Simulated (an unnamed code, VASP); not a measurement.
Te2Br3 in VASP and in the unnamed code

```xyz
5
Lattice="4.8246 0.0000 0.0000 -2.4123 4.1782 0.0000 0.0000 0.0000 7.5063" Properties=species:S:1:pos:R:3 pbc="T T T"
Te    0.0000    2.7855    1.8390
Te    2.4123    1.3927    5.6672
Br    0.0000    0.0000    0.0000
Br    0.0000    2.7855    4.8415
Br    2.4123    1.3927    2.6647
```

Alike in both runs: task relaxation of cell and atoms; functional PBE; k mesh 6 × 6 × 2; occupations gaussian, width 0.1 eV; no spin polarisation.

|  | VASP | unnamed code |
| --- | --- | --- |
| version | VASP 6.6.1 | unnamed code |
| potentials or method | VASP PAW PBE potentials, release 64 (Te, Br), cutoff 600 eV | scalar-relativistic, plane waves, PAW |
| valence electrons in the cell | 33 | 53 |

```tsv
	VASP	unnamed code	unnamed code less VASP
gap on the k mesh at the Fermi level, each at its own relaxed structure (eV)	none	none	-
relaxed volume (Å³/atom)	36.56	36.91	+0.348
relaxed cell length with the largest relative difference (Å)	8.932	8.993	+0.0612
```

A gap of «none» marks a metal or a gap that the smearing closes. VASP's potentials hold 33 valence electrons a cell and the unnamed code's 53, so a difference there can come from the potentials and not from the codes.

The k mesh is coarse, so the values compare programs but aren't converged. Neither program's run includes spin-orbit coupling. Noted on VASP's run: the volume moved by over 15 %.

How long it took:

- unnamed code: 23 s of wall time on 1 thread of an Intel Xeon 6975P-C (Granite Rapids), started by `dft run input.yaml --threads 1 --pin off --max-ram 2560MiB --backend cpu --events-out ev --progress --plain --runs-dir out`.

Each run was timed once on a host shared with other jobs, which can slow it. The unnamed code's time covers its whole relaxation, of 10 steps. The unnamed code was a development build.
